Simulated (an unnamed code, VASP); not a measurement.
**One calculation of Nb, two programs**

INCAR

```
SYSTEM = Nb
  ALGO = Normal
  EDIFF = 1E-6
  ENCUT = 500
  GGA = PS
  GGA_COMPAT = .FALSE.
  ISIF = 2
  ISMEAR = 0
  LASPH = .TRUE.
  LCHARG = .TRUE.
  LELF = .TRUE.
  LREAL = .FALSE.
  LVHAR = .TRUE.
  LWAVE = .FALSE.
  NBANDS = 12
  NELM = 120
  PREC = Accurate
  SIGMA = 0.15
```

The input KPOINTS:

```
k-points
0
G
  20 20 20
  0 0 0
```

Contents of POSCAR:

```
Nb
1.0
    0.0000000000      2.0092500000      2.1678750000
    2.0092500000      0.0000000000      2.1678750000
    2.0092500000      2.0092500000      0.0000000000
Nb
1
Direct
    0.0000000000      0.0000000000      0.0000000000
```

Input for the unnamed code:

```yaml
crystal:
  lattice:
    - [0.0, 2.00925, 2.167875]
    - [2.00925, 0.0, 2.167875]
    - [2.00925, 2.00925, 0.0]
  atoms:
    - { symbol: Nb, position: [0.0, 0.0, 0.0] }
basis:
  ecutwfc: 420
kpoints:
  mp_grid: { grid: [20, 20, 20] }
hamiltonian:
  xc: pbesol
scf:
  occupations: { method: gaussian, width: 0.15 }
output:
  forces: true
  stress: true
  eigenvalues: true
```

Change from the starting cell: strain -0.050 along x and y, +0.025 along z, atoms carried along.

Alike in both runs: task single point; functional PBEsol; k mesh 20 × 20 × 20; occupations gaussian, width 0.15 eV; no spin polarisation.

|  | VASP | unnamed code |
| --- | --- | --- |
| version | VASP 6.6.1 | unnamed code |
| potentials or method | VASP PAW PBE potentials, release 64 (Nb_sv) | scalar-relativistic, plane waves, PAW |
| plane-wave cutoff (eV) | 500 | 420 |
| valence electrons in the cell | 13 | 13 |

|  | VASP | unnamed code | unnamed code less VASP |
| --- | --- | --- | --- |
| gap on the k mesh at the Fermi level (eV) | none | none | - |
| pressure (GPa) | 5.3 | 5.6 | +0.36 |
| traceless stress, the component that is largest in VASP (GPa) | 11.04 | 11.10 | +0.053 |

VASP's potentials were made for PBE, not for PBEsol. A gap of «none» marks a metal or a gap that the smearing closes.

How long it took:

- unnamed code: 4.8 s of wall time on 1 thread of an Arm Neoverse V2, started by `dft run input.yaml --threads 1 --pin off --max-ram 2560MiB --backend cpu --events-out ev --progress --plain --runs-dir out`.

Each run was timed once on a host shared with other jobs, which can slow it. A time includes anything else that the run computed. The unnamed code was a development build.
